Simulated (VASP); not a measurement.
Be2CdSe3:

```
CELL_PARAMETERS angstrom
6.01100 0.00000 0.00000
-3.00550 5.20568 0.00000
0.00000 0.00000 3.64157
ATOMIC_POSITIONS crystal
Be 0.33333 0.66667 0.00000
Be 0.66667 0.33333 0.00000
Cd 0.00000 0.00000 0.00000
Se 0.50000 0.00000 0.50000
Se 0.50000 0.50000 0.50000
Se 0.00000 0.50000 0.50000
```

The cell was generated, and may not be a known phase.

| Quantity | Value |
| --- | --- |
| Program | VASP 6.6.1 |
| Task | relaxation of cell and atoms |
| Functional | PBE |
| Potentials or basis | VASP PAW PBE potentials, release 64 (Be, Cd, Se) |
| Cutoff | 600 eV |
| k mesh | 3 × 3 × 3 |
| Occupations | gaussian, width 0.15 eV |
| Spin | no spin polarisation |

At the start: pressure 0.7 GPa; volume 18.99 Å³/atom.

**Question.** How do energy, volume and symmetry change on relaxing?

**Answer.** Over 11 steps the energy falls by 405.2 meV/atom and the volume is 20.18 Å³/atom (+6.2 %); space group P6/mmm (No. 191, to 0.1 Å) before and after.

The path:
| step | energy change (eV) | largest force (eV/Å) | pressure (GPa) | volume (Å³) |
| --- | --- | --- | --- | --- |
| 1 | 0.0000 | 0.0000 | 0.70 | 113.95 |
| 2 | -0.1390 | 0.0000 | 0.23 | 115.25 |
| 3 | -0.2215 | 0.0000 | 0.04 | 116.73 |
| 4 | -0.6525 | 0.0000 | -0.72 | 118.79 |
| 5 | -2.4077 | 0.0000 | 1.72 | 118.79 |
| 6 | -2.3367 | 0.0000 | -0.63 | 119.27 |
| 7 | -2.4244 | 0.0000 | 0.89 | 118.97 |
| 8 | -2.4145 | 0.0000 | -1.55 | 124.13 |
| 9 | -2.4297 | 0.0000 | -0.07 | 120.86 |
| 10 | -2.4222 | 0.0000 | 0.27 | 121.55 |
| 11 | -2.4314 | 0.0000 | 0.02 | 121.07 |

Final structure:
```cif
data_structure
_symmetry_space_group_name_H-M 'P 1'
_symmetry_Int_Tables_number 1
_cell_length_a 7.2391
_cell_length_b 7.2391
_cell_length_c 2.6676
_cell_angle_alpha 90.000
_cell_angle_beta 90.000
_cell_angle_gamma 120.000
_cell_volume 121.07
loop_
_atom_site_label
_atom_site_type_symbol
_atom_site_fract_x
_atom_site_fract_y
_atom_site_fract_z
_atom_site_occupancy
Be1 Be 0.33333 0.66667 0.00000 1
Be2 Be 0.66667 0.33333 0.00000 1
Cd1 Cd 0.00000 0.00000 0.00000 1
Se1 Se 0.50000 0.00000 0.50000 1
Se2 Se 0.50000 0.50000 0.50000 1
Se3 Se 0.00000 0.50000 0.50000 1
```

Caveat: the k points lie up to 0.79 Å⁻¹ apart in the final cell, too coarse for converged energies and pressures of a metal; a cell axis changed by over 15 % at a fixed basis, so the end point is rough.

Run time: the PBE cell relaxation behind this (6 atoms in its input) needed 5.8 min of wall time on one MPI rank of Intel Xeon 8481C. Launch command: `mpirun -np 1 vasp_std > vasp.out`. The host was shared with other jobs, which can slow a run.
